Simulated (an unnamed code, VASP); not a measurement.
Given: the input of a run of the unnamed code on CuO.

The input input.yaml:

```yaml
crystal:
  lattice:
    - [2.360177936, -1.7247473506, 0.0]
    - [2.360177936, 1.7247473506, 0.0]
    - [-0.8662535568, 0.0, 5.0929435705]
  atoms:
    - { symbol: Cu, position: [0.4968, 0.0032, 0.5] }
    - { symbol: Cu, position: [0.0032, 0.4968, 0.0] }
    - { symbol: O, position: [0.4056, 0.5714, 0.7537] }
    - { symbol: O, position: [0.5714, 0.4056, 0.2537] }
hamiltonian:
  xc: lda
  pseudopotentials: { kind: paw }
kpoints:
  mp_grid: { grid: [10, 10, 5] }
scf:
  occupations: { method: fermi_dirac, width: 0.05 }
output:
  forces: true
  stress: true
  eigenvalues: true
```

Potentials or basis: unnamed-code PAW.

Command:

```sh
$ dft run input.yaml --threads 2 --pin off --max-ram 5632MiB --backend cpu --events-out ev --progress --plain --runs-dir out
```

Question: Set up the same calculation for VASP 6.6.1. Potentials there: VASP PAW LDA potentials, release 64 (Cu_sv_GW, O).

Answer: As run (the cutoff follows the program's own potentials):

The input INCAR:

```
SYSTEM = CuO
ALGO = Normal ; EDIFF = 1E-6
ENCUT = 820 ; GGA_COMPAT = .FALSE.
ISIF = 2 ; ISMEAR = -1
LASPH = .TRUE. ; LCHARG = .FALSE.
LREAL = .FALSE. ; LWAVE = .FALSE.
NBANDS = 33 ; NELM = 120
PREC = Accurate ; SIGMA = 0.05
```

KPOINTS

```
k-points
0
G
  10 10 5
  0 0 0
```

Contents of POSCAR:

```
CuO
1.0
    2.3601779360     -1.7247473506      0.0000000000
    2.3601779360      1.7247473506      0.0000000000
   -0.8662535568      0.0000000000      5.0929435705
Cu O
2 2
Direct
    0.4968000000      0.0032000000      0.5000000000
    0.0032000000      0.4968000000      0.0000000000
    0.4056000000      0.5714000000      0.7537000000
    0.5714000000      0.4056000000      0.2537000000
```

Potentials or basis: VASP PAW LDA potentials, release 64 (Cu_sv_GW, O).

The run is started by

```console
$ cat potpaw_LDA.64/Cu_sv_GW/POTCAR potpaw_LDA.64/O/POTCAR > POTCAR
$ mpirun -np 1 vasp_std > vasp.out
```

Both were run:

|  | VASP | unnamed code | unnamed code less VASP |
| --- | --- | --- | --- |
| gap on the k mesh at the Fermi level (eV) | none | none | - |
| pressure (GPa) | -12.9 | -12.6 | +0.28 |
| traceless stress, the component that is largest in VASP (GPa) | 4.15 | 4.37 | +0.219 |
| rms of the force components (eV/Å) | 0.413 | 0.408 | -0.0054 |

LDA's correlation is that of Perdew and Zunger in VASP and of Perdew and Wang (1992) in the unnamed code. Atom by atom the forces differ by 0.016 eV/Å (rms over components). A gap of «none» marks a metal or a gap that the smearing closes.

Time and hardware:

|  | unnamed code | VASP |
| --- | --- | --- |
| wall time | 7.5 s | not given |
| run on | 2 threads | 1 core |
| processor | AMD EPYC 7R13 (Zen 3) | Intel Xeon Platinum 8259CL (Skylake/Cascade Lake) |
| launch command | `dft run input.yaml --threads 2 --pin off --max-ram 5632MiB --backend cpu --events-out ev --progress --plain --runs-dir out` | `mpirun -np 1 vasp_std > vasp.out` |

Each run was timed once on a host shared with other jobs, which can slow it. A run may also have computed things that aren't shown. The unnamed code was a development build. These times show the scale of the cost.
